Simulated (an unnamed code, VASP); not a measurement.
BP: VASP beside the unnamed code

```xyz
2
Lattice="0.0000 2.2600 2.2600 2.2600 0.0000 2.2600 2.2600 2.2600 0.0000" Properties=species:S:1:pos:R:3 pbc="T T T"
B     0.0000    0.0000    0.0000
P     3.3900    3.3900    3.3900
```

Change from the starting cell: engineering shear strain xz +0.0000, normal strain along z +0.0000.

Alike in both runs: functional PBEsol; k mesh 10 × 10 × 10; occupations gaussian, width 0.05 eV; no spin polarisation.

The unnamed code relaxed the structure, and its values are those at the end. VASP's run is a single point on that final structure, the one shown.

```csv
,VASP,unnamed code
version,VASP 6.6.1,unnamed code
potentials or method,"VASP PAW PBE potentials, release 64 (B, P)","scalar-relativistic, plane waves, PAW"
plane-wave cutoff (eV),500,520
valence electrons in the cell,8,8
```

|  | VASP | unnamed code | unnamed code less VASP |
| --- | --- | --- | --- |
| gap on the k mesh at the Fermi level (eV) | 1.12 | 1.12 | +0.004 |
| least direct gap on the mesh (eV) | 3.37 | 3.38 | +0.006 |
| pressure (GPa) | 0.1 | 0.0 | -0.12 |

VASP's potentials were made for PBE, not for PBEsol. With one functional, cell and mesh, what is left measures potentials, basis and numerics. The unnamed code's warnings: stress scf threshold loose.

Run times:

|  | VASP | unnamed code |
| --- | --- | --- |
| wall time | not given | 1.6 s |
| run on | 1 core | 1 thread |
| processor | Intel Xeon 8259CL | Arm Neoverse V2 |
| launch command | `mpirun -np 1 vasp_std > vasp.out` | `dft run input.yaml --threads 1 --pin off --max-ram 2048MiB --backend cpu --events-out ev --progress --plain --runs-dir out` |

Each run was timed once on a host shared with other jobs, which can slow it. The unnamed code's time covers its whole relaxation. The unnamed code was a development build.
